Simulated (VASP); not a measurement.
# AlAs (F-43m) in VASP: elastic constants with r2SCAN

Aim: the elastic constants of AlAs with r2SCAN.

Program: VASP 6.6.1. These are calculated values, not measurements. Logs are shortened: lines on timing, memory, paths and dates and some standing lists are left out, and cuts for length are marked.

### Step 1. The cell of the first run

The structure is cubic, space group F-43m (No. 216). The conventional cell has a = 5.532 Å, b = 5.532 Å, c = 5.532 Å, α = 90.00°, β = 90.00°, γ = 90.00°. Al (site symmetry -43m) has 4 As at 2.40 Å within 3.2 Å. Within 3.2 Å of As (site symmetry -43m) lie 4 Al at 2.40 Å.

### Step 2. Elastic constants, r2SCAN

INCAR

```
PREC = Accurate
ENCUT = 550
EDIFF = 1E-8
ISMEAR = 0
SIGMA = 0.01
LREAL = False
LASPH = True
NELM = 120
ALGO = Normal
ISIF = 3
LWAVE = False
LCHARG = False
METAGGA = R2SCAN
LMIXTAU = True
NBANDS = 11
IBRION = 6
NFREE = 2
POTIM = 0.015
NSW = 1
GGA_COMPAT = False
```

KPOINTS

```
Automatic mesh
0
Gamma
  8 8 8
```

POSCAR

```
AlAs
1.0
    0.0000000000      2.7658480373      2.7658480373
    2.7658480373      0.0000000000      2.7658480373
    2.7658480373      2.7658480373      0.0000000000
Al As
1 1
Direct
    0.0000000000      0.0000000000      0.0000000000
    0.7500000000      0.7500000000      0.7500000000
```

Potentials or basis: VASP PAW PBE potentials, release 64 (Al, As).

The run is started by

```console
> cat potpaw_PBE.64/Al/POTCAR potpaw_PBE.64/As/POTCAR > POTCAR
> mpirun -np 1 vasp_std > vasp.out
```

OUTCAR:

```text
PREC = Accurate
   ENCUT = 550
   EDIFF = 1E-8
   ISMEAR = 0
   LREAL = False
   LASPH = True
   NELM = 120
   ISIF = 3
   METAGGA = R2SCAN
   IBRION = 6
   NFREE = 2
   POTIM = 0.015
   NSW = 1

 ion  position               nearest neighbor table
   1  0.000  0.000  0.000-   2 2.40   2 2.40   2 2.40   2 2.40
   2  0.750  0.750  0.750-   1 2.40   1 2.40   1 2.40   1 2.40

  LATTYP: Found a face centered cubic cell.
 ALAT       =     5.5316960746

  Lattice vectors:

 A1 = (   0.0000000000,   2.7658480373,   2.7658480373)
 A2 = (   2.7658480373,   0.0000000000,   2.7658480373)
 A3 = (   2.7658480373,   2.7658480373,   0.0000000000)

Analysis of symmetry for initial positions (statically):
=====================================================================
 Subroutine PRICEL returns:
 Original cell was already a primitive cell.

 Routine SETGRP: Setting up the symmetry group for a
 face centered cubic supercell.

 Subroutine GETGRP returns: Found 24 space group operations
 (whereof 24 operations were pure point group operations)
 out of a pool of 48 trial point group operations.

The static configuration has the point symmetry T_d .

Analysis of symmetry for dynamics (positions and initial velocities):
=====================================================================
 Subroutine PRICEL returns:
 Original cell was already a primitive cell.

 Routine SETGRP: Setting up the symmetry group for a
 face centered cubic supercell.

 Subroutine GETGRP returns: Found 24 space group operations
 (whereof 24 operations were pure point group operations)
 out of a pool of 48 trial point group operations.

The dynamic configuration has the point symmetry T_d .

 Subroutine INISYM returns: Found 24 space group operations
 (whereof 24 operations are pure point group operations),
 and found     1 'primitive' translations

----------------------------------------------------------------------------------------

                                     Primitive cell

  volume of cell :      42.3170

  direct lattice vectors                    reciprocal lattice vectors
     0.000000000  2.765848037  2.765848037    -0.180776382  0.180776382  0.180776382
     2.765848037  0.000000000  2.765848037     0.180776382 -0.180776382  0.180776382
     2.765848037  2.765848037  0.000000000     0.180776382  0.180776382 -0.180776382

  length of vectors
     3.911499806  3.911499806  3.911499806     0.313113878  0.313113878  0.313113878

  position of ions in fractional coordinates (direct lattice)
     0.000000000  0.000000000  0.000000000
     0.750000000  0.750000000  0.750000000

  ion indices of the primitive-cell ions
   primitive index   ion index
                 1           1
                 2           2

----------------------------------------------------------------------------------------

 KPOINTS: Automatic mesh

Automatic generation of k-mesh.
 Grid dimensions read from file:
 generate k-points for:    8    8    8

 Generating k-lattice:

  Cartesian coordinates                     Fractional coordinates (reciprocal lattice)
    -0.022597048  0.022597048  0.022597048     0.125000000  0.000000000  0.000000000
     0.022597048 -0.022597048  0.022597048     0.000000000  0.125000000  0.000000000
     0.022597048  0.022597048 -0.022597048     0.000000000  0.000000000  0.125000000

  Length of vectors
     0.039139235  0.039139235  0.039139235

  Shift w.r.t. Gamma in fractional coordinates (k-lattice)
     0.000000000  0.000000000  0.000000000

 Subroutine IBZKPT returns following result:
 ===========================================

 Found     29 irreducible k-points:

 Following reciprocal coordinates:
            Coordinates               Weight
  0.000000  0.000000  0.000000      1.000000
  0.125000  0.000000  0.000000      8.000000
  0.250000  0.000000  0.000000      8.000000
  0.375000  0.000000  0.000000      8.000000
  0.500000  0.000000  0.000000      4.000000
  0.125000  0.125000  0.000000      6.000000
[... 16 lines left out ...]
  0.500000  0.250000  0.125000     48.000000
 -0.375000  0.250000  0.125000     24.000000
[... 40 lines left out ...]
  volume/ion in A,a.u.               =      21.16       142.78
  Fermi-wavevector in a.u.,A,eV,Ry     =   0.939579  1.775546 12.011335  0.882808
  Thomas-Fermi vector in A             =   2.066905
   LORBIT       =      0    0 simple, 1 ext, 2 COOP (PROOUT), +10 PAW based schemes
   METAGGA = R2SCAN    functional components
   LHFCALC =     F    Hartree Fock is set to
   AEXX    =    0.0000 exact exchange contribution
   IVDW    =     0    specifies the selected vdW correction
   LEPSILON=     F    determine dielectric tensor
   LRPA    =     F    only Hartree local field effects (RPA)
 finite differences with symmetry
 non-spin polarized calculation
 Gauss-broadening in eV      SIGMA  =   0.01
  energy-cutoff  :      550.00
  volume of cell :       42.32
 maximum number of plane-waves:      1254
 NGX is ok and might be reduce to    30
   NGX = 15   NGY = 15   NGZ = 15

--------------------------------------- Ionic step        1  -------------------------------------------

 number of electron       8.0000000 magnetization

 Free energy of the ion-electron system (eV)
  ---------------------------------------------------
  ext. energy  EPLUGINS =         0.00000000
  ---------------------------------------------------
  free energy    TOTEN  =       -22.62579465 eV

  energy without entropy =      -22.62579465  energy(sigma->0) =      -22.62579465

------------------------ aborting loop because EDIFF is reached ----------------------------------------

  FORCE on cell =-STRESS in cart. coord.  units (eV):
  Direction    XX          YY          ZZ          XY          YZ          ZX
  --------------------------------------------------------------------------------------
  -------------------------------------------------------------------------------------
  Total        1.8481731      1.8481731      1.8481731     -0.0000000      0.0000000     -0.0000000
  in kB       69.9742567     69.9742567     69.9742567     -0.0000000      0.0000000     -0.0000000
  external PRESSURE =      69.9742567 kB  Pullay stress =       0.0000000 kB
[... 89 lines left out ...]
  FREE ENERGIE OF THE ION-ELECTRON SYSTEM (eV)
  ---------------------------------------------------
  free  energy   TOTEN  =       -22.5938253265 eV

  energy  without entropy=      -22.5938253265  energy(sigma->0) =      -22.59382533

[... ionic steps 4 to 14 ...]

--------------------------------------- Ionic step       15  -------------------------------------------

 number of electron       8.0000000 magnetization

------------------------ aborting loop because EDIFF is reached ----------------------------------------
[... 67 lines left out ...]
--------------------------------------- Ionic step       17  -------------------------------------------

 number of electron       8.0000000 magnetization

 Free energy of the ion-electron system (eV)
  ---------------------------------------------------
  ext. energy  EPLUGINS =         0.00000000
  ---------------------------------------------------
  free energy    TOTEN  =       -22.62453045 eV

  energy without entropy =      -22.62453045  energy(sigma->0) =      -22.62453045

 E-fermi :   4.4370     XC(G=0):  -9.7265

 val. band max:        4.3173549042   @ k =   0.0000   0.0000   0.0000
 cond. band min:       5.9475316194   @ k =   0.0000   0.5000   0.5000
 fundamental gap:      1.6301767152
 Fermi energy:         4.4370317872

 k-point     1 :       0.0000    0.0000    0.0000
  band No.  band energies     occupation
      1      -8.4615      2.00000
      2       4.2281      2.00000
      3       4.2734      2.00000
      4       4.3174      2.00000
      5       7.5900      0.00000
      6       9.0966      0.00000
      7       9.1155      0.00000
      8       9.1357      0.00000
      9      13.9309      0.00000
     10      13.9319      0.00000
     11      14.4592      0.00000
[... 309 lines left out ...]
 k-point    24 :      -0.3750    0.2500    0.1250
  band No.  band energies     occupation
      1      -6.5034      2.00000
      2      -1.3471      2.00000
      3       1.3656      2.00000
      4       2.5535      2.00000
      5       8.5088      0.00000
      6       9.0910      0.00000
      7      11.8016      0.00000
      8      12.8011      0.00000
      9      13.6470      0.00000
     10      16.3534      0.00000
     11      17.9383      0.00000

 [... further k-points ...]

------------------------ aborting loop because EDIFF is reached ----------------------------------------

  FORCE on cell =-STRESS in cart. coord.  units (eV):
  Direction    XX          YY          ZZ          XY          YZ          ZX
  --------------------------------------------------------------------------------------
  -------------------------------------------------------------------------------------
  Total        1.8476210      1.8513590      1.8513590      0.0000000     -0.1625908      0.0000000
  in kB       69.9533513     70.0948796     70.0948796      0.0000000     -6.1559018      0.0000000
  external PRESSURE =      70.0477035 kB  Pullay stress =       0.0000000 kB
[... 17 lines left out ...]
  FREE ENERGIE OF THE ION-ELECTRON SYSTEM (eV)
  ---------------------------------------------------
  free  energy   TOTEN  =       -22.6245304528 eV

  energy  without entropy=      -22.6245304528  energy(sigma->0) =      -22.62453045

 INTERNAL STRAIN TENSORS FROM STRAINED CELLS
 ============================================

 INTERNAL STRAIN TENSOR FOR ION    1 for displacements in x,y,z  (eV/Angst):
          X           Y           Z          XY          YZ          ZX
  --------------------------------------------------------------------------------
  x     0.00000     0.00000    -0.00000    -0.00000   -10.83113     0.00000
  y     0.00000     0.00000     0.00000    -0.00000     0.00000   -10.83128
  z     0.00000     0.00000     0.00000   -10.83082    -0.00000     0.00000

 INTERNAL STRAIN TENSORS FROM DISPLACED ATOMS
 ============================================

 INTERNAL STRAIN TENSOR FOR ION    1 for displacements in x,y,z  (eV/Angst):
          X           Y           Z          XY          YZ          ZX
  --------------------------------------------------------------------------------
  x     0.00000    -0.00000    -0.00000     0.00000   -10.84664     0.00000
  y    -0.00000     0.00000    -0.00000     0.00000     0.00000   -10.84664
  z    -0.00000    -0.00000     0.00000   -10.84664     0.00000     0.00000

 INTERNAL STRAIN TENSOR FOR ION    2 for displacements in x,y,z  (eV/Angst):
          X           Y           Z          XY          YZ          ZX
  --------------------------------------------------------------------------------
  x     0.00000     0.00000     0.00000     0.00000    10.83933     0.00000
  y     0.00000     0.00000     0.00000     0.00000     0.00000    10.83933
  z     0.00000     0.00000     0.00000    10.83933     0.00000     0.00000

 Eigenvectors and eigenvalues of the dynamical matrix
 ----------------------------------------------------

   1 f  =   11.768221 THz    73.941912 2PiTHz  392.545592 cm-1    48.669429 meV
             X         Y         Z           dx          dy          dz
      0.000000  0.000000  0.000000     0.857648    0.000000    0.000000
      4.148772  4.148772  4.148772    -0.514238    0.000000    0.000000
[... 21 lines left out ...]
   6 f/i=    0.004416 THz     0.027748 2PiTHz    0.147311 cm-1     0.018264 meV
             X         Y         Z           dx          dy          dz
      0.000000  0.000000  0.000000     0.134364   -0.381263   -0.317844
      4.148772  4.148772  4.148772     0.224093   -0.635873   -0.530102

--------------------------------------------------------------------------------------------------------

 ELASTIC MODULI CONTR FROM IONIC RELAXATION (kBar)
 Direction    XX          YY          ZZ          XY          YZ          ZX
 --------------------------------------------------------------------------------
 XX          -0.0000     -0.0000     -0.0000     -0.0000      0.0000     -0.0000
 YY          -0.0000     -0.0000     -0.0000     -0.0000     -0.0000      0.0000
 ZZ          -0.0000     -0.0000     -0.0000     -0.0000     -0.0000     -0.0000
 XY          -0.0000     -0.0000     -0.0000   -396.1562      0.0000      0.0000
 YZ           0.0000     -0.0000     -0.0000      0.0000   -396.1562      0.0000
 ZX          -0.0000      0.0000     -0.0000      0.0000      0.0000   -396.1562
 --------------------------------------------------------------------------------

 TOTAL ELASTIC MODULI (kBar)
 Direction    XX          YY          ZZ          XY          YZ          ZX
 --------------------------------------------------------------------------------
 XX        1365.2068    779.4661    779.4661     -0.0000     -0.0000     -0.0000
 YY         779.4661   1365.2068    779.4661      0.0000      0.0000      0.0000
 ZZ         779.4661    779.4661   1365.2068     -0.0000      0.0000     -0.0000
 XY          -0.0000      0.0000     -0.0000    616.0139      0.0000      0.0000
 YZ          -0.0000      0.0000      0.0000      0.0000    616.0139      0.0000
 ZX          -0.0000      0.0000     -0.0000      0.0000      0.0000    616.0139
 --------------------------------------------------------------------------------
```

Wall time 29 min (1 thread of AMD EPYC 9R45 (Zen 5), shared host); peak memory 0.25 GiB.

Results:

- Elastic constants C11, C12, C44: 144, 85, 62 GPa
- Voigt bulk modulus: 104 GPa
- Highest phonon frequency at Γ, LO-TO splitting left out: 393 cm⁻¹

Phonon frequencies in cm⁻¹ (negative: imaginary):
```tsv
q point	frequencies
(0.000, 0.000, 0.000)	0 0 0 393 393 393
```

Elastic tensor in Voigt notation (GPa, in the Cartesian axes of the cell as first typed):
```
144  85  85   0   0   0
 85 144  85   0   0   0
 85  85 144   0   0   0
  0   0   0  62   0   0
  0   0   0   0  62   0
  0   0   0   0   0  62
```

Clamped-ion elastic tensor (GPa):
```
144  85  85   0   0   0
 85 144  85   0   0   0
 85  85 144   0   0   0
  0   0   0 101   0   0
  0   0   0   0 101   0
  0   0   0   0   0 101
```

Pressure term: the cell is under a pressure of 7.0 GPa, the mean of the first three numbers on the first "in kB" line of OUTCAR. By convention, VASP's IBRION = 6 tables give the curvature of the energy in logarithmic strain, while the moduli and stability follow from the slopes of stress against strain. In a stressed cell the two differ by the pressure in the nine constants of the upper-left block (C11, C12, …, C33). So 7.0 GPa was added to those nine, and the others, such as C44, are unchanged. That makes C11 144 GPa in place of 137, and the Voigt bulk modulus 104 GPa in place of 97. The table in the OUTCAR excerpt is as VASP printed it.

Caveat: the cell is under stress, which shifts elastic constants; the PAW data sets were made with another functional, which shifts forces and pressure a little.
